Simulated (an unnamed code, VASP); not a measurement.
One calculation of CaO, two programs

Contents of POSCAR:

```
CaO
1.0
    0.0000000000      2.4079525000      2.4079525000
    2.4079525000      0.0000000000      2.4079525000
    2.4079525000      2.4079525000      0.0000000000
Ca O
1 1
Direct
    0.0000000000      0.0000000000      0.0000000000
    0.5000000000      0.5000000000      0.5000000000
```

Contents of INCAR.step1:

```
PREC = Accurate ; ENCUT = 1480
ISMEAR = -1 ; SIGMA = 0.0168
LREAL = F ; LASPH = T
NELM = 120 ; NBANDS = 15
GGA = PE ; ALGO = Normal
EDIFF = 1E-5 ; LWAVE = T
LCHARG = F ; GGA_COMPAT = F
```

File INCAR.step2:

```
PREC = Accurate ; ENCUT = 1480
EDIFF = 1E-6 ; ISMEAR = -1
SIGMA = 0.0168 ; LREAL = F
LASPH = T ; NELM = 120
ALGO = Normal ; ISIF = 2
LWAVE = F ; LCHARG = T
METAGGA = R2SCAN ; LMIXTAU = T
LELF = T ; LVHAR = T
NBANDS = 15 ; ISTART = 1
GGA_COMPAT = F
```

KPOINTS

```
regular mesh
0
Gamma
  9 9 9
```

Input for the unnamed code:

```yaml
crystal:
  lattice:
    - [0.0, 2.4079525, 2.4079525]
    - [2.4079525, 0.0, 2.4079525]
    - [2.4079525, 2.4079525, 0.0]
  atoms:
    - { symbol: Ca, position: [0.0, 0.0, 0.0] }
    - { symbol: O, position: [0.5, 0.5, 0.5] }
  symmetry: { tolerance: 0.0003 }
kpoints:
  mp_grid: { grid: [9, 9, 9], shift: [0, 0, 0] }
  band_path:
    path:
      - [0.0, 0.0, 0.0]
      - [0.5, 0.0, 0.5]
      - [0.625, 0.25, 0.625]
      - [0.375, 0.375, 0.75]
      - [0.0, 0.0, 0.0]
      - [0.5, 0.5, 0.5]
      - [0.5, 0.25, 0.75]
      - [0.5, 0.0, 0.5]
    npoints: 8
magnetization:
  spin_polarized: false
scf:
  occupations: { method: fermi_dirac, width: 0.0168 }
  lower_state_search: "off"
  max_iter: 200
hamiltonian:
  pseudopotentials: { kind: paw }
  xc: r2scan
basis:
  ecutwfc: 500
  fft_grid_basis: typed
output:
  forces: true
  stress: true
  eigenvalues: true
  bader: true
  populations: true
  elf: true
  write_potential: true
  volumetric_format: npy
  dos:
    e_range: [-12, 8]
    de: 0.05
    projected: { site_lists: { Ca: [Ca], O: [O] } }
checkpoint:
  read: saved_state
```

Alike in both runs: task single point; functional r2SCAN; k mesh 9 × 9 × 9; occupations fermi-dirac, width 0.0168 eV; no spin polarisation.

|  | VASP | unnamed code |
| --- | --- | --- |
| version | VASP 6.6.1 | unnamed code |
| potentials or method | VASP PAW PBE potentials, release 64 (Ca_sv, O_h) | PAW plane waves |
| plane-wave cutoff (eV) | 1480 | 500 |
| valence electrons in the cell | 16 | 16 |

```tsv
	VASP	unnamed code	unnamed code less VASP
gap on the k mesh at the Fermi level (eV)	4.25	4.26	+0.006
pressure (GPa)	-0.6	-1.5	-0.94
```

VASP's potentials were made for PBE, not for r2SCAN.
